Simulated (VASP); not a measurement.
Si, 4 atoms in the cell. It takes space group P4_2/mmc (No. 131, tetragonal). Conventional cell: a = 3.526 Å, b = 3.526 Å, c = 6.445 Å, α = 90.00°, β = 90.00°, γ = 90.00°. Si (site symmetry mmm) has 4 Si at 2.39 Å within 3.2 Å. Si (site symmetry -4m2) has 6 Si at 2.39 to 3.22 Å within 3.3 Å. The cell was generated, and may not be a known phase.

- Program: VASP 6.6.1
- Task: single point
- Functional: PBE
- Potentials or basis: VASP PAW PBE potentials, release 64 (Si)
- Cutoff: 500 eV
- k mesh: 6 × 6 × 4
- Occupations: gaussian, width 0.1 eV
- Spin: no spin polarisation
- Dipole correction: no
- Further INCAR settings: ALGO = Normal; EDIFF = 1e-06; NBANDS = 16

Potentials or basis: VASP PAW PBE potentials, release 64 (Si).

Launch:

```bash
$ cat potpaw_PBE.64/Si/POTCAR > POTCAR
$ mpirun -np 1 vasp_std > vasp.out
```

Hardware: 1 thread of Intel Xeon 8481C (shared host).

Q: Estimate the wall time of this run.

A: It took 28 s on 1 thread of Intel Xeon 8481C (shared host), peak memory 0.18 GiB. Counts: scf iterations 11, k points 30.
